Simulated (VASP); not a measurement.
# Na (R-3m) in VASP: notebook

Na is run at these levels: PBE; tasks: single point.

Everything below comes from runs of VASP 6.6.1. Logs are shortened: lines on timing, memory, paths and dates and some standing lists are left out, and cuts for length are marked.

### 1 The cell of the first run

It takes space group R-3m (No. 166, trigonal). The conventional cell has a = 6.049 Å, b = 6.049 Å, c = 3.594 Å, α = 90.00°, β = 90.00°, γ = 120.00°. Within 4.7 Å of Na (site symmetry -3m) lie 14 Na at 3.59 to 4.24 Å.

### 2 Single point, PBE (equal xy, yz and zx shear strains of -2 %)

The input, INCAR:

```
SYSTEM = Na
PREC = Accurate ; ENCUT = 520
EDIFF = 1E-7 ; ISMEAR = -1
SIGMA = 0.05 ; LREAL = .FALSE.
LASPH = .TRUE. ; NELM = 60
ALGO = Normal ; ISIF = 2
LWAVE = .FALSE. ; LCHARG = .TRUE.
GGA = PE ; LELF = .TRUE.
LVHAR = .TRUE. ; NBANDS = 10
```

The input, KPOINTS:

```
Automatic mesh
0
G
  12 12 12
  0 0 0
```

The input, POSCAR:

```
Na
1.0
   -2.1598500000      2.1175000000      2.1175000000
    2.1175000000     -2.1598500000      2.1175000000
    2.1175000000      2.1175000000     -2.1598500000
Na
1
Direct
    0.0000000000      0.0000000000      0.0000000000
```

Potentials or basis: VASP PAW PBE potentials, release 64 (Na_pv).

The run is started by

```console
> cat potpaw_PBE.64/Na_pv/POTCAR > POTCAR
> mpirun -np 1 vasp_std > vasp.out
```

OUTCAR:

```text
SYSTEM = Na
   PREC = Accurate
   ENCUT = 520
   EDIFF = 1E-7
   ISMEAR = -1
   LREAL = .FALSE.
   LASPH = .TRUE.
   NELM = 60
   ISIF = 2
   GGA = PE

 ion  position               nearest neighbor table
   1  0.000  0.000  0.000-

  LATTYP: Found a trigonal (rhomboedric) cell.
 ALAT       =     3.6922302911
 COS(alpha) =    -0.3420602552

  Lattice vectors:

 A1 = (  -2.1598500000,   2.1175000000,   2.1175000000)
 A2 = (   2.1175000000,  -2.1598500000,   2.1175000000)
 A3 = (   2.1175000000,   2.1175000000,  -2.1598500000)

Analysis of symmetry for initial positions (statically):
=====================================================================
 Subroutine PRICEL returns:
 Original cell was already a primitive cell.

 Routine SETGRP: Setting up the symmetry group for a
 trigonal (rhombohedral) supercell.

 Subroutine GETGRP returns: Found 12 space group operations
 (whereof 12 operations were pure point group operations)
 out of a pool of 12 trial point group operations.

The static configuration has the point symmetry D_3d.

Analysis of symmetry for dynamics (positions and initial velocities):
=====================================================================
 Subroutine PRICEL returns:
 Original cell was already a primitive cell.

 Routine SETGRP: Setting up the symmetry group for a
 trigonal (rhombohedral) supercell.

 Subroutine GETGRP returns: Found 12 space group operations
 (whereof 12 operations were pure point group operations)
 out of a pool of 12 trial point group operations.

The dynamic configuration has the point symmetry D_3d.

 Subroutine INISYM returns: Found 12 space group operations
 (whereof 12 operations are pure point group operations),
 and found     1 'primitive' translations

----------------------------------------------------------------------------------------

                                     Primitive cell

  volume of cell :      37.9664

  direct lattice vectors                    reciprocal lattice vectors
    -2.159850000  2.117500000  2.117500000     0.004771217  0.238560829  0.238560829
     2.117500000 -2.159850000  2.117500000     0.238560829  0.004771217  0.238560829
     2.117500000  2.117500000 -2.159850000     0.238560829  0.238560829  0.004771217

  length of vectors
     3.692230291  3.692230291  3.692230291     0.337409696  0.337409696  0.337409696

  position of ions in fractional coordinates (direct lattice)
     0.000000000  0.000000000  0.000000000

  ion indices of the primitive-cell ions
   primitive index   ion index
                 1           1

----------------------------------------------------------------------------------------

 KPOINTS: Automatic mesh

Automatic generation of k-mesh.
 Grid dimensions read from file:
 generate k-points for:   12   12   12

 Generating k-lattice:

  Cartesian coordinates                     Fractional coordinates (reciprocal lattice)
     0.000397601  0.019880069  0.019880069     0.083333333  0.000000000  0.000000000
     0.019880069  0.000397601  0.019880069     0.000000000  0.083333333  0.000000000
     0.019880069  0.019880069  0.000397601     0.000000000  0.000000000  0.083333333

  Length of vectors
     0.028117475  0.028117475  0.028117475

  Shift w.r.t. Gamma in fractional coordinates (k-lattice)
     0.000000000  0.000000000  0.000000000

 Subroutine IBZKPT returns following result:
 ===========================================

 Found    189 irreducible k-points:

 Following reciprocal coordinates:
            Coordinates               Weight
  0.000000  0.000000  0.000000      1.000000
  0.083333  0.000000  0.000000      6.000000
  0.166667 -0.000000 -0.000000      6.000000
  0.250000 -0.000000 -0.000000      6.000000
  0.333333 -0.000000 -0.000000      6.000000
  0.416667 -0.000000 -0.000000      6.000000
[... 16 lines left out ...]
  0.500000  0.166667 -0.000000     12.000000
 -0.416667  0.166667  0.000000     12.000000
 [... further k-points ...]
   k-points           NKPTS =    189   k-points in BZ     NKDIM =    189   number of bands    NBANDS=     10
   number of dos      NEDOS =    301   number of ions     NIONS =      1
   total plane-waves  NPLWV =  21952
   dimension x,y,z NGX =    28 NGY =   28 NGZ =   28
   dimension x,y,z NGXF=    56 NGYF=   56 NGZF=   56
   ions per type =               1
   NGX,Y,Z   is equivalent  to a cutoff of  12.61, 12.61, 12.61 a.u.
   NGXF,Y,Z  is equivalent  to a cutoff of  25.21, 25.21, 25.21 a.u.
 SYSTEM =  Na
   PREC   = accura    normal or accurate (medium, high low for compatibility)
   ISTART =      0    job   : 0-new  1-cont  2-samecut
   ICHARG =      2    charge: 1-file 2-atom 10-const
   ISPIN  =      1    spin polarized calculation?
   LNONCOLLINEAR =      F non collinear calculations
   LSORBIT =      F    spin-orbit coupling
   LASPH  =      T    aspherical Exc in radial PAW
   ENCUT  =  520.0 eV  38.22 Ry    6.18 a.u.   6.87  6.87  6.87*2*pi/ulx,y,z
   NELM   =     60;   NELMIN=  2; NELMDL= -5     # of ELM steps
   EDIFF  = 0.1E-06   stopping-criterion for ELM
   LREAL  =      F    real-space projection
   EDIFFG = 0.1E-05   stopping-criterion for IOM
   NSW    =      0    number of steps for IOM
   IBRION =     -1    ionic relax: 0-MD 1-quasi-New 2-CG
   NFREE  =      0    steps in history (QN), initial steepest desc. (CG)
   ISIF   =      2    stress and relaxation
   ISYM   =      2    0-nonsym 1-usesym 2-fastsym
   POTIM  = 0.5000    time-step for ionic-motion
   TEBEG  =    0.0;   TEEND  =   0.0 temperature during run
   PSTRESS=    0.0 pullay stress
   NELECT =       7.0000    total number of electrons
   NUPDOWN=      -1.0000    fix difference up-down
   EMIN   =  10.00;   EMAX   =-10.00  energy-range for DOS
   EFERMI =   0.00;   METHOD = LEGACY
   ISMEAR =    -1;   SIGMA  =   0.05  broadening in eV -4-tet -1-fermi 0-gaus
   EFERMI_NEDOS =   21; number of points for ismear=-14 and -15
   IALGO  =     38    algorithm
   IMIX   =      4    mixing-type and parameters
     AMIX     =   0.40;   BMIX     =  1.00
     AMIX_MAG =   1.60;   BMIX_MAG =  1.00
  volume/ion in A,a.u.               =      37.97       256.21
  Fermi-wavevector in a.u.,A,eV,Ry     =   0.931768  1.760786 11.812466  0.868192
  Thomas-Fermi vector in A             =   2.058296
   LORBIT       =      0    0 simple, 1 ext, 2 COOP (PROOUT), +10 PAW based schemes
   GGA     = PE    functional components
   LHFCALC =     F    Hartree Fock is set to
   AEXX    =    0.0000 exact exchange contribution
   IVDW    =     0    specifies the selected vdW correction
   LEPSILON=     F    determine dielectric tensor
   LRPA    =     F    only Hartree local field effects (RPA)
 non-spin polarized calculation
  energy-cutoff  :      520.00
  volume of cell :       37.97
 maximum number of plane-waves:      1038
   NGX = 13   NGY = 13   NGZ = 13

 number of electron       7.0000006 magnetization

 Free energy of the ion-electron system (eV)
  ---------------------------------------------------
  ext. energy  EPLUGINS =         0.00000000
  ---------------------------------------------------
  free energy    TOTEN  =        -1.31007653 eV

  energy without entropy =       -1.30497667  energy(sigma->0) =       -1.30752660

 E-fermi :   0.2277     XC(G=0):  -6.4404

 val. band max:        0.2031573771   @ k =  -0.2500   0.4167   0.1667
 cond. band min:       0.2382517571   @ k =   0.5000   0.3333   0.1667
 fundamental gap:      0.0350943800
 Fermi energy:         0.2277144593

 k-point     1 :       0.0000    0.0000    0.0000
  band No.  band energies     occupation
      1     -24.6609      2.00000
      2     -24.6601      2.00000
      3     -24.6601      2.00000
      4      -2.9668      2.00000
      5      11.7372      0.00000
      6      11.7964      0.00000
      7      11.7964      0.00000
      8      12.9330      0.00000
      9      12.9331      0.00000
     10      13.0817      0.00000

 k-point     2 :       0.0833    0.0000    0.0000
  band No.  band energies     occupation
      1     -24.6632      2.00000
      2     -24.6610      2.00000
      3     -24.6601      2.00000
      4      -2.8439      2.00000
      5      10.5618      0.00000
      6      11.0666      0.00000
      7      11.3124      0.00000
      8      12.0213      0.00000
      9      12.0838      0.00000
     10      13.3192      0.00000

 k-point     3 :       0.1667   -0.0000   -0.0000
  band No.  band energies     occupation
      1     -24.6696      2.00000
      2     -24.6632      2.00000
      3     -24.6600      2.00000
      4      -2.4771      2.00000
      5       8.4124      0.00000
      6      10.1147      0.00000
      7      10.5807      0.00000
      8      11.0523      0.00000
      9      11.7401      0.00000
     10      13.6562      0.00000

 k-point     4 :       0.2500   -0.0000   -0.0000
  band No.  band energies     occupation
      1     -24.6784      2.00000
      2     -24.6661      2.00000
      3     -24.6599      2.00000
      4      -1.8713      2.00000
      5       6.3665      0.00000
      6       9.3374      0.00000
      7       9.9657      0.00000
      8      10.2904      0.00000
      9      11.2456      0.00000
     10      14.0647      0.00000
[... 222 lines left out ...]
 k-point    22 :       0.4167    0.1667    0.0000
  band No.  band energies     occupation
      1     -24.6929      2.00000
      2     -24.6743      2.00000
      3     -24.6623      2.00000
      4       1.4002      0.00000
      5       1.8918      0.00000
      6       5.5751      0.00000
      7       8.3257      0.00000
      8      10.8740      0.00000
      9      13.3685      0.00000
     10      14.2443      0.00000

 k-point    23 :       0.5000    0.1667   -0.0000
  band No.  band energies     occupation
      1     -24.6897      2.00000
      2     -24.6741      2.00000
      3     -24.6624      2.00000
      4       0.3116      0.31478
      5       3.1900      0.00000
      6       5.6549      0.00000
      7       8.3954      0.00000
      8      11.0217      0.00000
      9      13.1922      0.00000
     10      13.9800      0.00000

 k-point    24 :      -0.4167    0.1667    0.0000
  band No.  band energies     occupation
      1     -24.6846      2.00000
      2     -24.6715      2.00000
      3     -24.6624      2.00000
      4      -0.7269      2.00000
      5       4.7996      0.00000
      6       6.0039      0.00000
      7       8.6831      0.00000
      8      11.3032      0.00000
      9      12.5821      0.00000
     10      14.1919      0.00000

 [... further k-points ...]

------------------------ aborting loop because EDIFF is reached ----------------------------------------

  FORCE on cell =-STRESS in cart. coord.  units (eV):
  Direction    XX          YY          ZZ          XY          YZ          ZX
  --------------------------------------------------------------------------------------
  -------------------------------------------------------------------------------------
  Total       -0.0451269     -0.0451269     -0.0451269      0.0217115      0.0217115      0.0217115
  in kB       -1.9043498     -1.9043498     -1.9043498      0.9162241      0.9162241      0.9162241
  external PRESSURE =      -1.9043498 kB  Pullay stress =       0.0000000 kB

 VOLUME and BASIS-vectors are now :
 -----------------------------------------------------------------------------
  energy-cutoff  :      520.00
  volume of cell :       37.97
      direct lattice vectors                 reciprocal lattice vectors
    -2.159850000  2.117500000  2.117500000     0.004771217  0.238560829  0.238560829
     2.117500000 -2.159850000  2.117500000     0.238560829  0.004771217  0.238560829
     2.117500000  2.117500000 -2.159850000     0.238560829  0.238560829  0.004771217

 POSITION                                       TOTAL-FORCE (eV/Angst)
 -----------------------------------------------------------------------------------
      0.00000      0.00000      0.00000         0.000000      0.000000      0.000000
 -----------------------------------------------------------------------------------
    total drift:                               -0.000000     -0.000000     -0.000000

  FREE ENERGIE OF THE ION-ELECTRON SYSTEM (eV)
  ---------------------------------------------------
  free  energy   TOTEN  =        -1.3100765335 eV

  energy  without entropy=       -1.3049766679  energy(sigma->0) =       -1.30752660
```

Wall time 32 s (1 thread of Intel Xeon Platinum 8488C (Sapphire Rapids), shared host); peak memory 0.19 GiB.

Results:

```yaml
Free_energy: -1.3101 eV
Pressure: -0.2 GPa
Band_gap_on_the_k_mesh: zero (an odd number of electrons rules out a gap without spin polarisation)
```

Stress tensor (GPa, compression positive):
```
-0.19  0.09  0.09
 0.09 -0.19  0.09
 0.09  0.09 -0.19
```

Caveat: the cell differs from its parent crystal (equal xy, yz and zx shear strains of -2 %).

### 3 Single point, PBE (equal xy, yz and zx shear strains of +1 %)

The input, INCAR:

```
SYSTEM = Na
PREC = Accurate
ENCUT = 520
EDIFF = 1E-6
ISMEAR = -1
SIGMA = 0.05
LREAL = .FALSE.
LASPH = .TRUE.
NELM = 100
ALGO = Normal
ISIF = 2
LWAVE = .FALSE.
LCHARG = .FALSE.
GGA = PE
NBANDS = 10
```

KPOINTS is that of step 2.

The input, POSCAR:

```
Na
1.0
   -2.0963250000      2.1175000000      2.1175000000
    2.1175000000     -2.0963250000      2.1175000000
    2.1175000000      2.1175000000     -2.0963250000
Na
1
Direct
    0.0000000000      0.0000000000      0.0000000000
```

Potentials or basis: VASP PAW PBE potentials, release 64 (Na_pv).

The run is started by

```console
> cat potpaw_PBE.64/Na_pv/POTCAR > POTCAR
> mpirun -np 1 vasp_std > vasp.out
```

OUTCAR:

```text
SYSTEM = Na
   PREC = Accurate
   ENCUT = 520
   EDIFF = 1E-6
   ISMEAR = -1
   LREAL = .FALSE.
   LASPH = .TRUE.
   NELM = 100
   ISIF = 2
   GGA = PE

 ion  position               nearest neighbor table
   1  0.000  0.000  0.000-

  LATTYP: Found a trigonal (rhomboedric) cell.
 ALAT       =     3.6554330804
 COS(alpha) =    -0.3288480252

  Lattice vectors:

 A1 = (  -2.0963250000,   2.1175000000,   2.1175000000)
 A2 = (   2.1175000000,  -2.0963250000,   2.1175000000)
 A3 = (   2.1175000000,   2.1175000000,  -2.0963250000)

Analysis of symmetry for initial positions (statically):
=====================================================================
 Subroutine PRICEL returns:
 Original cell was already a primitive cell.

 Routine SETGRP: Setting up the symmetry group for a
 trigonal (rhombohedral) supercell.

 Subroutine GETGRP returns: Found 12 space group operations
 (whereof 12 operations were pure point group operations)
 out of a pool of 12 trial point group operations.

The static configuration has the point symmetry D_3d.

Analysis of symmetry for dynamics (positions and initial velocities):
=====================================================================
 Subroutine PRICEL returns:
 Original cell was already a primitive cell.

 Routine SETGRP: Setting up the symmetry group for a
 trigonal (rhombohedral) supercell.

 Subroutine GETGRP returns: Found 12 space group operations
 (whereof 12 operations were pure point group operations)
 out of a pool of 12 trial point group operations.

The dynamic configuration has the point symmetry D_3d.

 Subroutine INISYM returns: Found 12 space group operations
 (whereof 12 operations are pure point group operations),
 and found     1 'primitive' translations

----------------------------------------------------------------------------------------

[... 112 lines left out ...]
  Fermi-wavevector in a.u.,A,eV,Ry     =   0.931697  1.760653 11.810676  0.868060
  Thomas-Fermi vector in A             =   2.058218
   LORBIT       =      0    0 simple, 1 ext, 2 COOP (PROOUT), +10 PAW based schemes
   GGA     = PE    functional components
   LHFCALC =     F    Hartree Fock is set to
   AEXX    =    0.0000 exact exchange contribution
   IVDW    =     0    specifies the selected vdW correction
   LEPSILON=     F    determine dielectric tensor
   LRPA    =     F    only Hartree local field effects (RPA)
 non-spin polarized calculation
  energy-cutoff  :      520.00
  volume of cell :       37.98
 maximum number of plane-waves:      1048
   NGX = 13   NGY = 13   NGZ = 13

 number of electron       7.0000011 magnetization

 Free energy of the ion-electron system (eV)
  ---------------------------------------------------
  ext. energy  EPLUGINS =         0.00000000
  ---------------------------------------------------
  free energy    TOTEN  =        -1.31053557 eV

  energy without entropy =       -1.30521184  energy(sigma->0) =       -1.30787371

 E-fermi :   0.2265     XC(G=0):  -6.4399

 val. band max:        0.2186536613   @ k =   0.5000   0.2500   0.2500
 cond. band min:       0.2514820745   @ k =   0.3333   0.1667   0.0000
 fundamental gap:      0.0328284131
 Fermi energy:         0.2265488527

 k-point     1 :       0.0000    0.0000    0.0000
  band No.  band energies     occupation
      1     -24.6604      2.00000
      2     -24.6604      2.00000
      3     -24.6600      2.00000
      4      -2.9671      2.00000
      5      11.7904      0.00000
      6      11.7904      0.00000
      7      11.8860      0.00000
      8      12.8500      0.00000
      9      12.8506      0.00000
     10      13.2554      0.00000
[... 287 lines left out ...]
 k-point    24 :      -0.4167    0.1667    0.0000
  band No.  band energies     occupation
      1     -24.6855      2.00000
      2     -24.6692      2.00000
      3     -24.6627      2.00000
      4      -0.7248      2.00000
      5       4.5310      0.00000
      6       6.1539      0.00000
      7       8.9411      0.00000
      8      11.2521      0.00000
      9      12.8514      0.00000
     10      14.2021      0.00000

 [... further k-points ...]

------------------------ aborting loop because EDIFF is reached ----------------------------------------

  FORCE on cell =-STRESS in cart. coord.  units (eV):
  Direction    XX          YY          ZZ          XY          YZ          ZX
  --------------------------------------------------------------------------------------
  -------------------------------------------------------------------------------------
  Total       -0.0512418     -0.0512418     -0.0512418     -0.0094827     -0.0094827     -0.0094827
  in kB       -2.1619058     -2.1619058     -2.1619058     -0.4000772     -0.4000772     -0.4000772
  external PRESSURE =      -2.1619058 kB  Pullay stress =       0.0000000 kB

 VOLUME and BASIS-vectors are now :
 -----------------------------------------------------------------------------
  energy-cutoff  :      520.00
  volume of cell :       37.98
      direct lattice vectors                 reciprocal lattice vectors
    -2.096325000  2.117500000  2.117500000    -0.002349644  0.234964435  0.234964435
     2.117500000 -2.096325000  2.117500000     0.234964435 -0.002349644  0.234964435
     2.117500000  2.117500000 -2.096325000     0.234964435  0.234964435 -0.002349644

 POSITION                                       TOTAL-FORCE (eV/Angst)
 -----------------------------------------------------------------------------------
      0.00000      0.00000      0.00000         0.000000      0.000000      0.000000
 -----------------------------------------------------------------------------------
    total drift:                               -0.000000     -0.000000     -0.000000

  FREE ENERGIE OF THE ION-ELECTRON SYSTEM (eV)
  ---------------------------------------------------
  free  energy   TOTEN  =        -1.3105355723 eV

  energy  without entropy=       -1.3052118419  energy(sigma->0) =       -1.30787371
```

stdout:

```text
POSCAR found type information on POSCAR Na
 POSCAR found :  1 types and       1 ions
 scaLAPACK will be used
 LDA part: xc-table for (Slater+PW92), standard interpolation
 POSCAR, INCAR and KPOINTS ok, starting setup
 FFT: planning ... GRIDC
 FFT: planning ... GRID_SOFT
 FFT: planning ... GRID
 WAVECAR not read
 entering main loop
```

Wall time 29 s (1 thread of Intel Xeon Platinum 8488C (Sapphire Rapids), shared host); peak memory 0.19 GiB.

Results:

```
Free energy            : -1.3105 eV
Pressure               : -0.2 GPa
Band gap on the k mesh : zero (an odd number of electrons rules out a gap without spin polarisation)
```

Caveat: the cell differs from its parent crystal (equal xy, yz and zx shear strains of +1 %).

[end of part 1 of 2]

The gap in the log of VASP goes by the Fermi energy; the results here count the filled bands.